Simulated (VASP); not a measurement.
Set up this calculation in VASP 6.6.1, as the native input.

* Task: relaxation of cell and atoms
* Functional: revPBE
* Dispersion: D3(BJ)
* Potentials or basis: VASP PAW PBE potentials, release 64 (W_sv)
* Cutoff: 500 eV
* k mesh: 18 × 18 × 18
* Occupations: gaussian, width 0.1 eV
* Spin: no spin polarisation
* Dipole correction: no
* Further INCAR settings: ALGO = Normal; EDIFF = 1e-07; IBRION = 2; EDIFFG = -0.002; NSW = 100; ISIF = 3

The structure of W lies in POSCAR:

```
W
1.0
   -1.5750000000      1.5750000000      1.5750000000
    1.5750000000     -1.5750000000      1.5750000000
    1.5750000000      1.5750000000     -1.5750000000
W
1
Direct
    0.0000000000      0.0000000000      0.0000000000
```

One way to write it, as run:

INCAR

```
PREC = Accurate
ENCUT = 500
EDIFF = 1E-7
ISMEAR = 0
SIGMA = 0.1
LREAL = False
LASPH = True
NELM = 120
ALGO = Normal
ISIF = 3
LWAVE = False
LCHARG = False
GGA = RE
IVDW = 12
IBRION = 2
NSW = 100
EDIFFG = -0.002
GGA_COMPAT = False
NELMIN = 4
```

KPOINTS

```
Automatic mesh
0
Gamma
  18 18 18
```

Potentials or basis: VASP PAW PBE potentials, release 64 (W_sv).

The run is started by

```console
$ cat potpaw_PBE.64/W_sv/POTCAR > POTCAR
$ mpirun -np 1 vasp_std > vasp.out
```

Results of the run:

- Relaxed volume: 15.65 Å³/atom
- Relaxed cell: a = 2.729 Å, b = 2.729 Å, c = 2.729 Å, α = 109.47°, β = 109.47°, γ = 109.47°
- Space group after relaxing (to 0.1 Å): Im-3m (No. 229)
- Energy gained by relaxing: 0.0 meV/atom
- Ionic steps: 3
- Pressure after relaxing: 0.0 GPa
- Band gap on the k mesh: zero (bands 7 and 8 overlap by 6.51 eV)
- Dispersion energy per atom: -1.267 eV

Caveat: the dispersion term is far too large for a dense solid, which distorts pressure and volume; the PAW data sets were made with another functional, which shifts forces and pressure a little; spin-orbit coupling is left out, which moves the levels of the heavy elements.

Wall time 68 s on 1 thread of Intel Xeon 8481C (shared host), peak memory 0.17 GiB.
